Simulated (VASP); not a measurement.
Write the native input for VASP 6.6.1 that does the following.

- Task: single point
- Functional: PBE
- Potentials or basis: VASP PAW PBE potentials, release 64 (Ga_d, N)
- Cutoff: 520 eV
- k mesh: 1 × 1 × 1, shifted
- Occupations: fermi-dirac, width 0.1379 eV
- Spin: no spin polarisation
- Dipole correction: no
- Further INCAR settings: ALGO = Normal; EDIFF = 1e-06; NBANDS = 76; ISYM = 0

The structure of GaN lies in POSCAR:

```
GaN
1.0
    5.4688290000     -0.0987570000     -0.2611840000
   -0.0987570000      5.7463480000     -0.0120910000
   -0.2611840000     -0.0120910000      5.5829250000
Ga N
7 7
Direct
    1.0821182024      0.9843484556      0.9034018400
    0.6235730235      0.4368163459      0.3381469110
    0.8669324895      0.9567704859      0.4457461290
    0.0502471258      0.5189714529      0.1670924523
    0.5771360599      0.6599072878     -0.1800762784
    0.6355498732      0.1661137377      0.9248487019
    0.1145150748      0.4561768475      0.6469067988
    0.9154229468      0.1777451627      1.1870098459
    0.4513136270      0.3801824567      0.6663898735
    0.2702523940      0.8979205629      0.4536196275
    0.4619871047      0.8969847930      0.5346382198
    0.9410569863      0.6604681262     -0.1363219552
    0.4350509755      0.9165303856      0.0035744924
    0.9023334306      0.1867049591      0.6744624913
```

These files were run (other wordings do the same):

INCAR

```
SYSTEM = GaN
  PREC = Accurate
  ENCUT = 520
  EDIFF = 1E-6
  ISMEAR = -1
  SIGMA = 0.1379
  LREAL = .FALSE.
  LASPH = .TRUE.
  NELM = 100
  ALGO = Normal
  ISIF = 2
  LWAVE = .FALSE.
  LCHARG = .FALSE.
  GGA = PE
  ISYM = 0
  NBANDS = 76
```

KPOINTS

```
Automatic mesh
0
Gamma
  1 1 1
  0.25 0.25 0.25
```

Potentials or basis: VASP PAW PBE potentials, release 64 (Ga_d, N).

Command:

```sh
$ cat potpaw_PBE.64/Ga_d/POTCAR potpaw_PBE.64/N/POTCAR > POTCAR
$ mpirun -np 1 vasp_std > vasp.out
```

Results of the run:

```yaml
Pressure: 8.9 GPa
Largest_force: 7.170 eV/Å
Band_gap_on_the_k_mesh: 0.91 eV
```

Caveat: the k points lie up to 1.15 Å⁻¹ apart; the standard files for N, O and F lose accuracy on very short bonds.

Wall time 22 s on 1 thread of Intel(R) Xeon(R) 6975P-C (Granite Rapids), with other jobs on the host, peak memory 0.25 GiB.
